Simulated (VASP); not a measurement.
# Si3Ge (R3m) in VASP: a series of runs, part 2 of 2

VASP 6.6.1. The steps go on from the part before.

## 4. Single point, PBE (volume changed by -3%)

Input file INCAR:

```
SYSTEM = Si3Ge
PREC     = Accurate       ! precision mode
ENCUT    = 520            ! plane-wave cutoff, eV
EDIFF    = 1E-6           ! SCF threshold, eV
ISMEAR   = 0              ! smearing method
SIGMA    = 0.01           ! smearing width, eV
LREAL    = .FALSE.        ! projectors in reciprocal space
LASPH    = .TRUE.         ! aspherical terms in the spheres
NELM     = 100            ! most SCF steps
ALGO     = Normal         ! electronic algorithm
ISIF     = 2              ! what is computed and relaxed
LWAVE    = .FALSE.        ! write WAVECAR
LCHARG   = .FALSE.        ! write CHGCAR
GGA      = PE             ! functional
NBANDS   = 21             ! bands
```

Input file KPOINTS:

```
Automatic mesh
0
G
  6 6 6
  0 0 0
```

Input file POSCAR:

```
Si3Ge
1.0
    1.9367294391      1.1181712630      6.3220173920
   -1.9367294391      1.1181712630      6.3220173920
    0.0000000000     -2.2363425260      6.3220173920
Si Ge
3 1
Direct
    1.0016055264      0.0016055264      0.0016055264
    0.4984313415      0.4984313415      0.4984313415
    0.3750055377      0.3750055377      0.3750055377
    0.8749575943      0.8749575943      0.8749575943
```

Command:

```bash
$ cat potpaw_PBE.64/Si/POTCAR potpaw_PBE.64/Ge_d/POTCAR > POTCAR
$ mpirun -np 1 vasp_std > vasp.out
```

Wall time 68 s (1 thread of Intel Xeon 6975P-C (Granite Rapids), shared host); peak memory 0.36 GiB.

Results (log left out):

```
Free energy            : -20.6861 eV
Pressure               : 2.6 GPa
Largest force          : 0.021 eV/Å
Band gap on the k mesh : 0.56 eV, indirect (least direct gap 1.16 eV)
```

Forces on the atoms (eV/Å):
```
Si   0.000  0.000 -0.001
Si   0.000  0.000  0.013
Si   0.000  0.000 -0.021
Ge   0.000  0.000  0.008
```

Stress tensor (GPa, compression positive):
```
2.63 0.00 0.00
0.00 2.63 0.00
0.00 0.00 2.42
```

Levels at points of the mesh, in eV from the valence-band top:
```tsv
k point	band 10	band 11	band 12	band 13	band 14	band 15	band 16	band 17
(0.00, 0.00, 0.00)	-1.33	-0.04	0.00	0.00	1.16	2.48	2.48	2.53
(0.50, 0.00, 0.00)	-3.68	-3.60	-2.42	-2.19	1.27	1.70	4.32	4.60
(0.50, 0.50, 0.00)	-2.97	-2.96	-1.29	-1.28	0.56	0.73	1.29	3.40
(0.50, 0.50, 0.50)	-1.01	-1.01	-0.66	-0.66	1.65	1.76	3.27	3.27
```

Caveat: the cell differs from its parent crystal (volume changed by -3%).

## 5. Single point, PBE

This run uses another cell than the first one, of 21.17 Å³/atom, 1.022 times its volume.

Input file INCAR:

```
PREC     = Accurate       # precision mode
ENCUT    = 520            # plane-wave cutoff, eV
EDIFF    = 1E-6           # SCF threshold, eV
ISMEAR   = 0              # smearing method
SIGMA    = 0.01           # smearing width, eV
LREAL    = False          # projectors in reciprocal space
LASPH    = True           # aspherical terms in the spheres
NELM     = 80             # most SCF steps
ALGO     = Normal         # electronic algorithm
ISIF     = 2              # what is computed and relaxed
LWAVE    = False          # write WAVECAR
LCHARG   = True           # write CHGCAR
GGA      = PE             # functional
LELF     = True           # ELF
LVHAR    = True         
NBANDS   = 21             # bands
```

Input file KPOINTS:

```
regular mesh
0
Gamma
  6 6 6
```

Input file POSCAR:

```
Si3Ge
1.0
    1.9564933494      1.1295819619      6.3865322294
   -1.9564933494      1.1295819619      6.3865322294
    0.0000000000     -2.2591639239      6.3865322294
Si Ge
3 1
Direct
    1.0016055264      0.0016055264      0.0016055264
    0.4984313415      0.4984313415      0.4984313415
    0.3750055377      0.3750055377      0.3750055377
    0.8749575943      0.8749575943      0.8749575943
```

Potentials or basis: VASP PAW PBE potentials, release 64 (Si, Ge_d).

Command:

```bash
$ cat potpaw_PBE.64/Si/POTCAR potpaw_PBE.64/Ge_d/POTCAR > POTCAR
$ mpirun -np 1 vasp_std > vasp.out
```

OUTCAR:

```text
PREC = Accurate
   ENCUT = 520
   EDIFF = 1E-6
   ISMEAR = 0
   LREAL = False
   LASPH = True
   NELM = 80
   ISIF = 2
   GGA = PE

 ion  position               nearest neighbor table
   1  0.002  0.002  0.002-   3 2.39   3 2.39   3 2.39   4 2.43
   2  0.498  0.498  0.498-   3 2.36   4 2.41   4 2.41   4 2.41
   3  0.375  0.375  0.375-   2 2.36   1 2.39   1 2.39   1 2.39
   4  0.875  0.875  0.875-   2 2.41   2 2.41   2 2.41   1 2.43

  LATTYP: Found a trigonal (rhomboedric) cell.
[... 774 lines left out ...]
  FORCE on cell =-STRESS in cart. coord.  units (eV):
  Direction    XX          YY          ZZ          XY          YZ          ZX
  --------------------------------------------------------------------------------------
  -------------------------------------------------------------------------------------
  Total        0.0054340      0.0054340     -0.0908256     -0.0000000      0.0000000      0.0000000
  in kB        0.1028053      0.1028053     -1.7183298     -0.0000000      0.0000000      0.0000000
  external PRESSURE =      -0.5042397 kB  Pullay stress =       0.0000000 kB

 VOLUME and BASIS-vectors are now :
 -----------------------------------------------------------------------------
  energy-cutoff  :      520.00
  volume of cell :       84.69
      direct lattice vectors                 reciprocal lattice vectors
     1.956493349  1.129581962  6.386532229     0.255559264  0.147547210  0.052193165
    -1.956493349  1.129581962  6.386532229    -0.255559264  0.147547210  0.052193165
     0.000000000 -2.259163924  6.386532229     0.000000000 -0.295094419  0.052193165

 POSITION                                       TOTAL-FORCE (eV/Angst)
 -----------------------------------------------------------------------------------
      0.00000     -0.00000      0.03076         0.000000     -0.000000      0.004522
      0.00000     -0.00000      9.54974         0.000000     -0.000000      0.005959
      0.00000     -0.00000      7.18495         0.000000      0.000000     -0.004351
      0.00000     -0.00000     16.76383         0.000000      0.000000     -0.006130
 -----------------------------------------------------------------------------------
    total drift:                               -0.000000      0.000000      0.000236

  FREE ENERGIE OF THE ION-ELECTRON SYSTEM (eV)
  ---------------------------------------------------
  free  energy   TOTEN  =       -20.7057220272 eV

  energy  without entropy=      -20.7057220272  energy(sigma->0) =      -20.70572203
```

stdout:

```text
POSCAR found type information on POSCAR SiGe
 POSCAR found :  2 types and       4 ions
 scaLAPACK will be used
 LDA part: xc-table for (Slater+PW92), standard interpolation
 POSCAR, INCAR and KPOINTS ok, starting setup
 FFT: planning ... GRIDC
 FFT: planning ... GRID_SOFT
 FFT: planning ... GRID
 WAVECAR not read
 entering main loop
```

Run time: 65 s. Hardware: 1 thread of Intel Xeon 6975P-C (Granite Rapids), shared host; peak memory 0.36 GiB.

What came out:

| Property | Result |
| --- | --- |
| Free energy | -20.7057 eV |
| Pressure | -0.1 GPa |
| Largest force | 0.006 eV/Å |
| Band gap on the k mesh | 0.60 eV, indirect (least direct gap 1.05 eV) |

Forces on the atoms (eV/Å):
```
Si   0.000  0.000  0.005
Si   0.000  0.000  0.006
Si   0.000  0.000 -0.004
Ge   0.000  0.000 -0.006
```

Levels at points of the mesh, in eV from the valence-band top:
```csv
k point,band 10,band 11,band 12,band 13,band 14,band 15,band 16,band 17
"(0.00, 0.00, 0.00)",-1.29,-0.04,0.00,0.00,1.05,2.23,2.47,2.47
"(0.50, 0.00, 0.00)",-3.57,-3.50,-2.35,-2.12,1.30,1.71,4.29,4.54
"(0.50, 0.50, 0.00)",-2.89,-2.87,-1.26,-1.25,0.60,0.77,1.21,3.40
"(0.50, 0.50, 0.50)",-0.99,-0.99,-0.63,-0.63,1.55,1.64,3.25,3.25
```

## 6. Single point, PBE (volume changed by +3%)

Input file INCAR:

```
PREC = Accurate
ENCUT = 520
EDIFF = 1E-6
ISMEAR = 0
SIGMA = 0.01
LREAL = F
LASPH = T
NELM = 80
ALGO = Normal
ISIF = 2
LWAVE = F
LCHARG = F
GGA = PE
NBANDS = 21
```

Input file KPOINTS:

```
Automatic mesh
0
Gamma
  6 6 6
```

Input file POSCAR:

```
Si3Ge
1.0
    1.9758658306      1.1407666692      6.4497693344
   -1.9758658306      1.1407666692      6.4497693344
    0.0000000000     -2.2815333383      6.4497693344
Si Ge
3 1
Direct
    1.0016055264      0.0016055264      0.0016055264
    0.4984313415      0.4984313415      0.4984313415
    0.3750055377      0.3750055377      0.3750055377
    0.8749575943      0.8749575943      0.8749575943
```

Potentials or basis: VASP PAW PBE potentials, release 64 (Si, Ge_d).

Command:

```bash
$ cat potpaw_PBE.64/Si/POTCAR potpaw_PBE.64/Ge_d/POTCAR > POTCAR
$ mpirun -np 1 vasp_std > vasp.out
```

Run time: 91 s. Hardware: 1 thread of Intel Xeon 6975P-C (Granite Rapids), shared host; peak memory 0.39 GiB.

It converged, with:

```
Free energy            : -20.6865 eV
Pressure               : -2.3 GPa
Largest force          : 0.019 eV/Å
Band gap on the k mesh : 0.63 eV, indirect (least direct gap 0.94 eV)
```

Forces in eV/Å, atoms in the order of the input:
```
Si   0.000  0.000  0.010
Si   0.000  0.000 -0.001
Si   0.000  0.000  0.010
Ge   0.000  0.000 -0.019
```

Stress tensor (GPa, compression positive):
```
-2.26  0.00  0.00
 0.00 -2.26  0.00
 0.00  0.00 -2.41
```

Levels at points of the mesh, in eV from the valence-band top:
```csv
k point,band 9,band 10,band 11,band 12,band 13,band 14,band 15,band 16,band 17,band 18
"(0.00, 0.00, 0.00)",-1.26,-1.26,-0.04,0.00,0.00,0.94,1.93,2.46,2.46,2.53
"(0.50, 0.00, 0.00)",-6.34,-3.47,-3.40,-2.29,-2.06,1.33,1.72,4.25,4.47,5.26
"(0.50, 0.50, 0.00)",-6.86,-2.81,-2.79,-1.23,-1.22,0.63,0.81,1.14,3.41,3.45
"(0.50, 0.50, 0.50)",-3.85,-0.96,-0.96,-0.61,-0.61,1.44,1.53,3.23,3.23,3.66
```

Caveat: the cell differs from its parent crystal (volume changed by +3%). A k mesh can miss the band edges.

## 7. Summary

```tsv
level	cell	k mesh	gap on the mesh (eV)	pressure (GPa)	largest force (eV/Å)
r2SCAN	a = 6.726 Å, angles 33.6°, 4 atoms	8 × 8 × 8	0.77	-0.1	0.02
PBE	a = 6.636 Å, angles 33.6°, 4 atoms	6 × 6 × 6	0.51	5.7	0.04
PBE	a = 6.706 Å, angles 33.6°, 4 atoms	6 × 6 × 6	0.56	2.6	0.02
PBE	a = 6.774 Å, angles 33.6°, 4 atoms	6 × 6 × 6	0.60	-0.1	0.01
PBE	a = 6.841 Å, angles 33.6°, 4 atoms	6 × 6 × 6	0.63	-2.3	0.02
```

Alike in all rows: task single point; potentials or basis VASP PAW PBE potentials, release 64 (Si, Ge_d); no spin polarisation; cutoff (eV) 520; smearing gaussian 0.01 eV.

Caveats: the PAW data sets were made with another functional, which shifts forces and pressure a little (some runs).

Total energies depend on the potentials used, so only differences within one code and one set of settings carry meaning.
